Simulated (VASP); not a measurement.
# Ta2H3 (P6/mmm) in VASP: further runs, part 2 of 3

VASP 6.6.1. Earlier steps stand in the parts before.

### 3 Single point, PBE

INCAR reads:

```
SYSTEM = Ta2H3
PREC = Accurate ; ENCUT = 500
EDIFF = 1E-6 ; ISMEAR = 0
SIGMA = 0.1 ; LREAL = .False.
LASPH = .True. ; NELM = 120
ALGO = Normal ; ISIF = 2
LWAVE = .False. ; LCHARG = .False.
GGA = PE ; NBANDS = 20
GGA_COMPAT = .False.
```

KPOINTS reads:

```
Automatic mesh
0
Gamma
  12 12 8
  0 0 0
```

POSCAR reads:

```
Ta2H3
1.0
    3.1200984535      0.0000000000      0.0000000000
   -1.5600492268      2.7020845231      0.0000000000
    0.0000000000      0.0000000000      5.5988576969
Ta H
2 3
Direct
    0.0000000000      0.0000000000      0.7556413943
    0.0000000000      0.0000000000      0.2443586057
    0.5000000000      0.0000000000      0.0000000000
    0.0000000000      0.5000000000      0.0000000000
    0.5000000000      0.5000000000      0.0000000000
```

Potentials or basis: VASP PAW PBE potentials, release 64 (Ta_pv, H).

On the command line:

```
> cat potpaw_PBE.64/Ta_pv/POTCAR potpaw_PBE.64/H/POTCAR > POTCAR
> mpirun -np 1 vasp_std > vasp.out
```

OUTCAR:

```text
SYSTEM = Ta2H3
   PREC = Accurate
   ENCUT = 500
   EDIFF = 1E-6
   ISMEAR = 0
   LREAL = .False.
   LASPH = .True.
   NELM = 120
   ISIF = 2
   GGA = PE

 ion  position               nearest neighbor table
   1  0.000  0.000  0.756-   3 2.07   3 2.07   5 2.07   5 2.07   4 2.07   4 2.07   2 2.74   2 2.86

   2  0.000  0.000  0.244-   3 2.07   3 2.07   5 2.07   5 2.07   4 2.07   4 2.07   1 2.74   1 2.86

   3  0.500  0.000  0.000-   1 2.07   2 2.07   1 2.07   2 2.07
   4  0.000  0.500  0.000-   1 2.07   2 2.07   1 2.07   2 2.07
   5  0.500  0.500  0.000-   1 2.07   2 2.07   1 2.07   2 2.07

  LATTYP: Found a hexagonal cell.
 ALAT       =     3.1200984535
 C/A-ratio  =     1.7944490472

  Lattice vectors:

 A1 = (   3.1200984535,   0.0000000000,   0.0000000000)
 A2 = (  -1.5600492268,   2.7020845231,   0.0000000000)
 A3 = (   0.0000000000,   0.0000000000,   5.5988576969)

Analysis of symmetry for initial positions (statically):
=====================================================================
 Subroutine PRICEL returns:
[... 177 lines left out ...]

 E-fermi :   5.3068     XC(G=0): -11.9295

 val. band max:        5.2700885553   @ k =   0.3333   0.3333   0.2500
 cond. band min:       5.3108697460   @ k =   0.2500   0.1667   0.2500
 fundamental gap:      0.0407811907
 Fermi energy:         5.3067595215

 k-point     1 :       0.0000    0.0000    0.0000
  band No.  band energies     occupation
      1     -30.0835      2.00000
      2     -29.1713      2.00000
      3     -29.1713      2.00000
      4     -29.0689      2.00000
      5     -29.0689      2.00000
      6     -29.0296      2.00000
[... 541 lines left out ...]
     19      11.2625      0.00000
     20      12.1708      0.00000

 [... further k-points ...]

------------------------ aborting loop because EDIFF is reached ----------------------------------------

  FORCE on cell =-STRESS in cart. coord.  units (eV):
  Direction    XX          YY          ZZ          XY          YZ          ZX
  --------------------------------------------------------------------------------------
  -------------------------------------------------------------------------------------
  Total        0.0014884      0.0014884      0.0105743     -0.0000000      0.0000000      0.0000000
  in kB        0.0505203      0.0505203      0.3589167     -0.0000000      0.0000000      0.0000000
  external PRESSURE =       0.1533191 kB  Pullay stress =       0.0000000 kB

 VOLUME and BASIS-vectors are now :
 -----------------------------------------------------------------------------
  energy-cutoff  :      500.00
  volume of cell :       47.20
      direct lattice vectors                 reciprocal lattice vectors
     3.120098453  0.000000000  0.000000000     0.320502707  0.185042324  0.000000000
    -1.560049227  2.702084523  0.000000000     0.000000000  0.370084648  0.000000000
     0.000000000  0.000000000  5.598857697     0.000000000  0.000000000  0.178607861

 POSITION                                       TOTAL-FORCE (eV/Angst)
 -----------------------------------------------------------------------------------
      0.00000      0.00000      4.23073        -0.000000     -0.000000     -0.017151
      0.00000      0.00000      1.36813         0.000000     -0.000000      0.017151
      1.56005      0.00000      0.00000        -0.000000      0.000000      0.000000
     -0.78002      1.35104      0.00000        -0.000000      0.000000      0.000000
      0.78002      1.35104      0.00000        -0.000000      0.000000      0.000000
 -----------------------------------------------------------------------------------
    total drift:                                0.000000      0.000000      0.000000

  FREE ENERGIE OF THE ION-ELECTRON SYSTEM (eV)
  ---------------------------------------------------
  free  energy   TOTEN  =       -30.7724380574 eV

  energy  without entropy=      -30.7649172440  energy(sigma->0) =      -30.76867765
```

OSZICAR:

```text
N       E                     dE             d eps       ncg     rms          rms(c)
DAV:   1     0.180735555770E+03    0.18074E+03   -0.13418E+04  3808   0.119E+03
DAV:   2    -0.273830394299E+02   -0.20812E+03   -0.20364E+03  4356   0.349E+02
DAV:   3    -0.332439075000E+02   -0.58609E+01   -0.57756E+01  4868   0.545E+01
DAV:   4    -0.332997696149E+02   -0.55862E-01   -0.55699E-01  4372   0.517E+00
DAV:   5    -0.333003173227E+02   -0.54771E-03   -0.54755E-03  4612   0.473E-01    0.208E+01
DAV:   6    -0.308924292981E+02    0.24079E+01   -0.61085E+00  4144   0.160E+01    0.884E+00
DAV:   7    -0.307828786989E+02    0.10955E+00   -0.90989E-01  4576   0.590E+00    0.274E+00
DAV:   8    -0.307735416303E+02    0.93371E-02   -0.33414E-02  4344   0.114E+00    0.692E-01
DAV:   9    -0.307724634192E+02    0.10782E-02   -0.67009E-03  4292   0.509E-01    0.121E-01
DAV:  10    -0.307724445681E+02    0.18851E-04   -0.80949E-04  4428   0.204E-01    0.454E-02
DAV:  11    -0.307724391041E+02    0.54640E-05   -0.10133E-04  4408   0.691E-02    0.148E-02
DAV:  12    -0.307724385217E+02    0.58239E-06   -0.11133E-05  4420   0.219E-02    0.288E-03
DAV:  13    -0.307724380574E+02    0.46434E-06   -0.88165E-07  2572   0.727E-03
   1 F= -.30772438E+02 E0= -.30768678E+02  d E =-.752081E-02
```

Wall time 53 s (1 thread of Intel Xeon 8481C, shared host); peak memory 0.21 GiB.

Results:

| Property | Result |
| --- | --- |
| Free energy | -30.7724 eV |
| Pressure | 0.0 GPa |
| Largest force | 0.017 eV/Å |
| Band gap on the k mesh | zero (an odd number of electrons rules out a gap without spin polarisation) |

Forces in eV/Å, atoms in the order of the input:
```
Ta   0.000  0.000 -0.017
Ta   0.000  0.000  0.017
H    0.000  0.000  0.000
H    0.000  0.000  0.000
H    0.000  0.000  0.000
```

Caveat: spin-orbit coupling is left out, which moves the levels of the heavy elements; an odd number of electrons without spin polarisation forces a metal; a magnetic or distorted state may lie lower.

### 4 Relaxation of cell and atoms, PBE

This run uses another cell than the first one, of 9.61 Å³/atom.

INCAR reads:

```
ALGO = Normal
EDIFF = 1E-7
EDIFFG = -0.04
ENCUT = 500
GGA = PE
GGA_COMPAT = F
IBRION = 2
ISIF = 3
ISMEAR = 0
LASPH = T
LCHARG = F
LREAL = F
LWAVE = F
NELM = 120
NELMIN = 4
NSW = 90
PREC = Accurate
SIGMA = 0.1
```

KPOINTS reads:

```
k-points
0
Gamma
  6 6 4
```

POSCAR reads:

```
Ta2H3
1.0
    3.1044391900      0.0000000000      0.0000000000
   -1.5522195900      2.6885232000      0.0000000000
    0.0000000000      0.0000000000      5.7597290600
Ta H
2 3
Direct
    0.0000000000      0.0000000000      0.7450722600
    0.0000000000      0.0000000000      0.2549277400
    0.5000000000      0.0000000000      0.0000000000
    0.0000000000      0.5000000000      0.0000000000
    0.5000000000      0.5000000000      0.0000000000
```

Potentials or basis: VASP PAW PBE potentials, release 64 (Ta_pv, H).

On the command line:

```
> cat potpaw_PBE.64/Ta_pv/POTCAR potpaw_PBE.64/H/POTCAR > POTCAR
> mpirun -np 1 vasp_std > vasp.out
```

OUTCAR:

```text
EDIFF = 1E-7
   EDIFFG = -0.04
   ENCUT = 500
   GGA = PE
   IBRION = 2
   ISIF = 3
   ISMEAR = 0
   LASPH = T
   LREAL = F
   NELM = 120
   NELMIN = 4
   NSW = 90
   PREC = Accurate

 ion  position               nearest neighbor table
   1  0.000  0.000  0.745-   4 2.14   4 2.14   5 2.14   5 2.14   3 2.14   3 2.14   2 2.82   2 2.94

   2  0.000  0.000  0.255-   4 2.14   4 2.14   5 2.14   5 2.14   3 2.14   3 2.14   1 2.82   1 2.94

   3  0.500  0.000  0.000-   1 2.14   2 2.14   1 2.14   2 2.14
   4  0.000  0.500  0.000-   1 2.14   2 2.14   1 2.14   2 2.14
   5  0.500  0.500  0.000-   1 2.14   2 2.14   1 2.14   2 2.14

  LATTYP: Found a hexagonal cell.
 ALAT       =     3.1044391900
 C/A-ratio  =     1.8553203034

  Lattice vectors:

 A1 = (   3.1044391900,   0.0000000000,   0.0000000000)
 A2 = (  -1.5522195900,   2.6885232000,   0.0000000000)
 A3 = (   0.0000000000,   0.0000000000,   5.7597290600)

Analysis of symmetry for initial positions (statically):
=====================================================================
 Subroutine PRICEL returns:
 Original cell was already a primitive cell.

 Routine SETGRP: Setting up the symmetry group for a
 hexagonal supercell.

 Subroutine GETGRP returns: Found 24 space group operations
[... 159 lines left out ...]
--------------------------------------- Ionic step        1  -------------------------------------------

 number of electron      24.9999997 magnetization

 Free energy of the ion-electron system (eV)
  ---------------------------------------------------
  ext. energy  EPLUGINS =         0.00000000
  ---------------------------------------------------
  free energy    TOTEN  =       -30.55750137 eV

  energy without entropy =      -30.54087412  energy(sigma->0) =      -30.54918775

------------------------ aborting loop because EDIFF is reached ----------------------------------------

  FORCE on cell =-STRESS in cart. coord.  units (eV):
  Direction    XX          YY          ZZ          XY          YZ          ZX
  --------------------------------------------------------------------------------------
  -------------------------------------------------------------------------------------
  Total       -0.6286758     -0.6286758     -4.7854675     -0.0000000     -0.0000000      0.0000000
  in kB      -20.9526196    -20.9526195   -159.4909173     -0.0000000     -0.0000000      0.0000000
  external PRESSURE =     -67.1320521 kB  Pullay stress =       0.0000000 kB
[... 221 lines left out ...]
--------------------------------------- Ionic step        7  -------------------------------------------

 number of electron      25.0000000 magnetization

 Free energy of the ion-electron system (eV)
  ---------------------------------------------------
  ext. energy  EPLUGINS =         0.00000000
  ---------------------------------------------------
  free energy    TOTEN  =       -30.77016480 eV

  energy without entropy =      -30.76417201  energy(sigma->0) =      -30.76716840

 E-fermi :   5.4457     XC(G=0): -11.9222

 val. band max:        5.4404751332   @ k =   0.5000  -0.0000   0.5000
 cond. band min:       5.4995073082   @ k =   0.3333   0.0000   0.5000
 fundamental gap:      0.0590321750
 Fermi energy:         5.4456668962

 k-point     1 :       0.0000    0.0000    0.0000
  band No.  band energies     occupation
      1     -30.0860      2.00000
      2     -29.1751      2.00000
      3     -29.1751      2.00000
      4     -29.0683      2.00000
      5     -29.0683      2.00000
      6     -28.9990      2.00000
[... 420 lines left out ...]
  FREE ENERGIE OF THE ION-ELECTRON SYSTEM (eV)
  ---------------------------------------------------
  free  energy   TOTEN  =       -30.7701648030 eV

  energy  without entropy=      -30.7641720055  energy(sigma->0) =      -30.76716840

 reached required accuracy - stopping structural energy minimisation
```

Wall time 2.7 min (1 thread of Intel Xeon 8481C, shared host); peak memory 0.17 GiB.

What came out:

- Free energy: -30.7702 eV
- Relaxed volume: 9.44 Å³/atom
- Relaxed cell: a = 3.126 Å, b = 3.126 Å, c = 5.580 Å, α = 90.00°, β = 90.00°, γ = 120.00°
- Space group after relaxing (to 0.1 Å): P6/mmm (No. 191)
- Energy gained by relaxing: 42.5 meV/atom
- Ionic steps: 7
- Pressure after relaxing: 0.0 GPa
- Largest force after relaxing: 0.004 eV/Å
- Band gap on the k mesh: zero (an odd number of electrons rules out a gap without spin polarisation)

Forces in eV/Å, atoms in the order of the input:
```
Ta   0.000  0.000  0.004
Ta   0.000  0.000 -0.004
H    0.000  0.000  0.000
H    0.000  0.000  0.000
H    0.000  0.000  0.000
```

The path:
```csv
step,energy change (eV),largest force (eV/Å),pressure (GPa),volume (Å³)
1,0.0000,1.6132,-6.71,48.07
2,-0.1495,0.9714,8.63,45.30
3,-0.1974,0.1897,3.05,46.10
4,-0.2118,0.1346,0.78,47.07
5,-0.2118,0.1281,0.82,47.05
6,-0.2117,0.1402,-0.83,47.40
7,-0.2127,0.0039,0.01,47.21
```

Final structure:
```yaml
crystal:
  lattice:
    - [3.12580, 0.00000, 0.00000]
    - [-1.56290, 2.70702, 0.00000]
    - [0.00000, 0.00000, 5.57987]
  atoms:
    - { symbol: Ta, position: [0.00000, 0.00000, 0.75624] }
    - { symbol: Ta, position: [0.00000, 0.00000, 0.24376] }
    - { symbol: H, position: [0.50000, 0.00000, 0.00000] }
    - { symbol: H, position: [0.00000, 0.50000, 0.00000] }
    - { symbol: H, position: [0.50000, 0.50000, 0.00000] }
```

Levels at points of the mesh, in eV from the Fermi level:
```tsv
k point	band 9	band 10	band 11	band 12	band 13	band 14	band 15	band 16
(0.00, 0.00, 0.00)	-4.01	-3.15	-2.19	-2.19	0.24	0.24	0.50	0.50
(0.50, 0.00, 0.00)	-3.03	-2.71	-2.69	-2.06	0.22	1.46	3.43	3.69
(0.00, 0.00, 0.50)	-2.73	-2.04	-2.04	-1.60	0.12	0.12	1.22	1.22
(0.50, 0.00, 0.50)	-3.52	-2.44	-2.29	-1.50	-0.01	1.58	2.23	2.57
```

Caveat: the k points lie up to 0.39 Å⁻¹ apart in the final cell, too coarse for converged energies and pressures of a metal; spin-orbit coupling is left out, which moves the levels of the heavy elements; an odd number of electrons without spin polarisation forces a metal; a magnetic or distorted state may lie lower.

(Continued in part 3 of 3.)

The gap in the log of VASP goes by the Fermi energy; the results here count the filled bands.